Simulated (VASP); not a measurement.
# Cr (P6_3/mmc) in VASP: single point with LDA

Aim: the single point of Cr with LDA.

All numbers are computed with VASP 6.6.1; they aren't measurements. Logs are shortened: lines on timing, memory, paths and dates and some standing lists are left out, and cuts for length are marked.

**1. The cell of the first run**

The structure is hexagonal, space group P6_3/mmc (No. 194). The conventional cell has a = 2.714 Å, b = 2.714 Å, c = 4.410 Å, α = 90.00°, β = 90.00°, γ = 120.00°. Within 3.6 Å of Cr (site symmetry -6m2) lie 12 Cr at 2.71 Å.

This isn't the form of Cr at room conditions, which is bcc.

**2. Single point, LDA, collinear spin, ferromagnetic start**

INCAR

```
SYSTEM = Cr
ALGO = Normal
EDIFF = 1E-6
ENCUT = 500
GGA = CA
GGA_COMPAT = .False.
ISIF = 2
ISMEAR = -1
ISPIN = 2
LASPH = .True.
LCHARG = .False.
LMAXMIX = 4
LORBIT = 11
LREAL = .False.
LWAVE = .False.
MAGMOM = 3 3
NBANDS = 23
NELM = 200
PREC = Accurate
SIGMA = 0.03
```

KPOINTS

```
k-points
0
Gamma
  11 11 6
  0 0 0
```

POSCAR

```
Cr
1.0
    2.7140000000      0.0000000000      0.0000000000
   -1.3570000000      2.3503929459      0.0000000000
    0.0000000000      0.0000000000      4.4100000000
Cr
2
Direct
    0.3333333333      0.6666666667      0.2500000000
    0.6666666667      0.3333333333      0.7500000000
```

Potentials or basis: VASP PAW LDA potentials, release 64 (Cr_pv).

On the command line:

```sh
cat potpaw_LDA.64/Cr_pv/POTCAR > POTCAR
mpirun -np 1 vasp_std > vasp.out
```

OUTCAR:

```text
SYSTEM = Cr
   EDIFF = 1E-6
   ENCUT = 500
   GGA = CA
   ISIF = 2
   ISMEAR = -1
   ISPIN = 2
   LASPH = .True.
   LORBIT = 11
   LREAL = .False.
   NELM = 200
   PREC = Accurate

 ion  position               nearest neighbor table
   1  0.333  0.667  0.250-   2 2.71   2 2.71   2 2.71   2 2.71   2 2.71   2 2.71
   2  0.667  0.333  0.750-   1 2.71   1 2.71   1 2.71   1 2.71   1 2.71   1 2.71

  LATTYP: Found a hexagonal cell.
 ALAT       =     2.7140000000
 C/A-ratio  =     1.6249078850

  Lattice vectors:

 A1 = (   2.7140000000,   0.0000000000,   0.0000000000)
 A2 = (  -1.3570000000,   2.3503929459,   0.0000000000)
 A3 = (   0.0000000000,   0.0000000000,   4.4100000000)

Analysis of symmetry for initial positions (statically):
=====================================================================
 Subroutine PRICEL returns:
 Original cell was already a primitive cell.

 Routine SETGRP: Setting up the symmetry group for a
 hexagonal supercell.

 Subroutine GETGRP returns: Found 24 space group operations
 (whereof 12 operations were pure point group operations)
 out of a pool of 24 trial point group operations.

The static configuration has the point symmetry D_3d.
 The point group associated with its full space group is D_6h.

Analysis of symmetry for dynamics (positions and initial velocities):
=====================================================================
 Subroutine PRICEL returns:
 Original cell was already a primitive cell.

 Routine SETGRP: Setting up the symmetry group for a
 hexagonal supercell.

 Subroutine GETGRP returns: Found 24 space group operations
 (whereof 12 operations were pure point group operations)
 out of a pool of 24 trial point group operations.

The dynamic configuration has the point symmetry D_3d.
 The point group associated with its full space group is D_6h.

Analysis of structural, dynamic, and magnetic symmetry:
=====================================================================
 Subroutine PRICEL returns:
 Original cell was already a primitive cell.

 Routine SETGRP: Setting up the symmetry group for a
 hexagonal supercell.

 Subroutine GETGRP returns: Found 24 space group operations
 (whereof 12 operations were pure point group operations)
 out of a pool of 24 trial point group operations.

The overall configuration has the point symmetry D_3d.
 The point group associated with its full space group is D_6h.

 Subroutine INISYM returns: Found 24 space group operations
 (whereof 12 operations are pure point group operations),
 and found     1 'primitive' translations

----------------------------------------------------------------------------------------

                                     Primitive cell

  volume of cell :      28.1312

  direct lattice vectors                    reciprocal lattice vectors
     2.714000000  0.000000000  0.000000000     0.368459838  0.212730387  0.000000000
    -1.357000000  2.350392946  0.000000000     0.000000000  0.425460773  0.000000000
     0.000000000  0.000000000  4.410000000     0.000000000  0.000000000  0.226757370

  length of vectors
     2.714000000  2.714000000  4.410000000     0.425460773  0.425460773  0.226757370

  position of ions in fractional coordinates (direct lattice)
     0.333333333  0.666666667  0.250000000
     0.666666667  0.333333333  0.750000000

  ion indices of the primitive-cell ions
   primitive index   ion index
                 1           1
                 2           2

----------------------------------------------------------------------------------------

 KPOINTS: k-points

Automatic generation of k-mesh.
 Grid dimensions read from file:
 generate k-points for:   11   11    6

 Generating k-lattice:

  Cartesian coordinates                     Fractional coordinates (reciprocal lattice)
     0.033496349  0.019339126  0.000000000     0.090909091  0.000000000  0.000000000
     0.000000000  0.038678252  0.000000000     0.000000000  0.090909091  0.000000000
     0.000000000  0.000000000  0.037792895     0.000000000  0.000000000  0.166666667

  Length of vectors
     0.038678252  0.038678252  0.037792895

  Shift w.r.t. Gamma in fractional coordinates (k-lattice)
     0.000000000  0.000000000  0.000000000

 Subroutine IBZKPT returns following result:
 ===========================================

 Found     64 irreducible k-points:

 Following reciprocal coordinates:
            Coordinates               Weight
  0.000000  0.000000  0.000000      1.000000
  0.090909 -0.000000  0.000000      6.000000
  0.181818  0.000000  0.000000      6.000000
  0.272727  0.000000  0.000000      6.000000
  0.363636 -0.000000  0.000000      6.000000
  0.454545 -0.000000  0.000000      6.000000
[... 16 lines left out ...]
  0.090909  0.090909  0.166667     12.000000
  0.181818  0.090909  0.166667     24.000000
 [... further k-points ...]
   k-points           NKPTS =     64   k-points in BZ     NKDIM =     64   number of bands    NBANDS=     23
   number of dos      NEDOS =    301   number of ions     NIONS =      2
   total plane-waves  NPLWV =  12800
   dimension x,y,z NGX =    20 NGY =   20 NGZ =   32
   dimension x,y,z NGXF=    40 NGYF=   40 NGZF=   64
   ions per type =               2
   NGX,Y,Z   is equivalent  to a cutoff of  12.25, 12.25, 12.06 a.u.
   NGXF,Y,Z  is equivalent  to a cutoff of  24.50, 24.50, 24.13 a.u.
 SYSTEM =  Cr
   PREC   = accura    normal or accurate (medium, high low for compatibility)
   ISTART =      0    job   : 0-new  1-cont  2-samecut
   ICHARG =      2    charge: 1-file 2-atom 10-const
   ISPIN  =      2    spin polarized calculation?
   LNONCOLLINEAR =      F non collinear calculations
   LSORBIT =      F    spin-orbit coupling
   LASPH  =      T    aspherical Exc in radial PAW
   ENCUT  =  500.0 eV  36.75 Ry    6.06 a.u.   4.95  4.95  8.04*2*pi/ulx,y,z
   NELM   =    200;   NELMIN=  2; NELMDL= -5     # of ELM steps
   EDIFF  = 0.1E-05   stopping-criterion for ELM
   LREAL  =      F    real-space projection
   EDIFFG = 0.1E-04   stopping-criterion for IOM
   NSW    =      0    number of steps for IOM
   IBRION =     -1    ionic relax: 0-MD 1-quasi-New 2-CG
   NFREE  =      0    steps in history (QN), initial steepest desc. (CG)
   ISIF   =      2    stress and relaxation
   ISYM   =      2    0-nonsym 1-usesym 2-fastsym
   POTIM  = 0.5000    time-step for ionic-motion
   TEBEG  =    0.0;   TEEND  =   0.0 temperature during run
   PSTRESS=    0.0 pullay stress
   NELECT =      24.0000    total number of electrons
   NUPDOWN=      -1.0000    fix difference up-down
   EMIN   =  10.00;   EMAX   =-10.00  energy-range for DOS
   EFERMI =   0.00;   METHOD = LEGACY
   ISMEAR =    -1;   SIGMA  =   0.03  broadening in eV -4-tet -1-fermi 0-gaus
   EFERMI_NEDOS =   21; number of points for ismear=-14 and -15
   IALGO  =     38    algorithm
   IMIX   =      4    mixing-type and parameters
     AMIX     =   0.40;   BMIX     =  1.00
     AMIX_MAG =   1.60;   BMIX_MAG =  1.00
  volume/ion in A,a.u.               =      14.07        94.92
  Fermi-wavevector in a.u.,A,eV,Ry     =   1.552681  2.934142 32.801180  2.410819
  Thomas-Fermi vector in A             =   2.657021
   LORBIT       =     11    0 simple, 1 ext, 2 COOP (PROOUT), +10 PAW based schemes
   GGA     = CA    functional components
   LHFCALC =     F    Hartree Fock is set to
   AEXX    =    0.0000 exact exchange contribution
   IVDW    =     0    specifies the selected vdW correction
   LEPSILON=     F    determine dielectric tensor
   LRPA    =     F    only Hartree local field effects (RPA)
 spin polarized calculation
  energy-cutoff  :      500.00
  volume of cell :       28.13
 maximum number of plane-waves:       734
 NGX is ok and might be reduce to    20

 number of electron      23.9999990 magnetization       0.5548479

 Free energy of the ion-electron system (eV)
  ---------------------------------------------------
  ext. energy  EPLUGINS =         0.00000000
  ---------------------------------------------------
  free energy    TOTEN  =       -19.45170836 eV

  energy without entropy =      -19.43581074  energy(sigma->0) =      -19.44375955

 E-fermi :   8.0394     XC(G=0): -12.8668

 val. band max:        8.0319427352   @ k =   0.3636   0.0909   0.1667
 cond. band min:       8.0428346305   @ k =   0.0909   0.0909   0.1667
 fundamental gap:      0.0108918953
 Fermi energy:         8.0394388578

 spin component 1

 k-point     1 :       0.0000    0.0000    0.0000
  band No.  band energies     occupation
      1     -34.7699      1.00000
      2     -34.3739      1.00000
      3     -34.3739      1.00000
      4     -34.3054      1.00000
      5     -34.3054      1.00000
      6     -34.2669      1.00000
[... 15 lines left out ...]
     22      26.1180      0.00000
     23      28.7105      0.00000
[... 575 lines left out ...]
      1     -34.6754      1.00000
      2     -34.5223      1.00000
      3     -34.5018      1.00000
      4     -34.4197      1.00000
      5     -34.3514      1.00000
      6     -34.3136      1.00000
[... 15 lines left out ...]
     22      21.2180      0.00000
     23      23.0888      0.00000

 [... further k-points ...]

 spin component 2

 k-point     1 :       0.0000    0.0000    0.0000
  band No.  band energies     occupation
      1     -34.5403      1.00000
      2     -34.1351      1.00000
      3     -34.1351      1.00000
      4     -34.0662      1.00000
      5     -34.0662      1.00000
      6     -34.0338      1.00000
[... 15 lines left out ...]
     22      26.1877      0.00000
     23      28.7909      0.00000
[... 575 lines left out ...]
      1     -34.4446      1.00000
      2     -34.2851      1.00000
      3     -34.2645      1.00000
      4     -34.1814      1.00000
      5     -34.1125      1.00000
      6     -34.0801      1.00000
[... 15 lines left out ...]
     22      21.3504      0.00000
     23      23.2158      0.00000

 [... further k-points ...]

------------------------ aborting loop because EDIFF is reached ----------------------------------------

  FORCE on cell =-STRESS in cart. coord.  units (eV):
  Direction    XX          YY          ZZ          XY          YZ          ZX
  --------------------------------------------------------------------------------------
  -------------------------------------------------------------------------------------
  Total       -7.3407838     -7.3407838     -5.8714795     -0.0000000      0.0000000      0.0000000
  in kB     -418.0845424   -418.0845424   -334.4022776     -0.0000000      0.0000000      0.0000000
  external PRESSURE =    -390.1904541 kB  Pullay stress =       0.0000000 kB

 VOLUME and BASIS-vectors are now :
 -----------------------------------------------------------------------------
  energy-cutoff  :      500.00
  volume of cell :       28.13
      direct lattice vectors                 reciprocal lattice vectors
     2.714000000  0.000000000  0.000000000     0.368459838  0.212730387  0.000000000
    -1.357000000  2.350392946  0.000000000     0.000000000  0.425460773  0.000000000
     0.000000000  0.000000000  4.410000000     0.000000000  0.000000000  0.226757370

 POSITION                                       TOTAL-FORCE (eV/Angst)
 -----------------------------------------------------------------------------------
     -0.00000      1.56693      1.10250        -0.000000      0.000000      0.000000
      1.35700      0.78346      3.30750         0.000000      0.000000      0.000000
 -----------------------------------------------------------------------------------
    total drift:                               -0.000000      0.000000     -0.000000

  FREE ENERGIE OF THE ION-ELECTRON SYSTEM (eV)
  ---------------------------------------------------
  free  energy   TOTEN  =       -19.4517083572 eV

  energy  without entropy=      -19.4358107373  energy(sigma->0) =      -19.44375955

 total charge

# of ion       s       p       d       tot
------------------------------------------
    1        0.377   6.272   4.080  10.729
    2        0.377   6.272   4.080  10.729
--------------------------------------------------
tot          0.754  12.544   8.161  21.459

 magnetization (x)

# of ion       s       p       d       tot
------------------------------------------
    1        0.001   0.007   0.249   0.257
    2        0.001   0.007   0.249   0.257
--------------------------------------------------
tot          0.002   0.014   0.498   0.514
```

It took 77 s on 1 thread of Intel Xeon (Emerald Rapids), shared host; peak memory 0.17 GiB.

What came out:

| Item | Value |
| --- | --- |
| Free energy | -19.4517 eV |
| Pressure | -39.0 GPa |
| Net moment | 0.55 μB per cell |
| Site moments | Cr +0.26 μB |
| Valence electrons inside the program's atomic spheres | Cr 10.73 |

Caveat: the stress differs along the axes, from -42 to -33 GPa; an empty level that is flat over the whole mesh can mark a ghost state of the potentials, or a narrow d or f band.
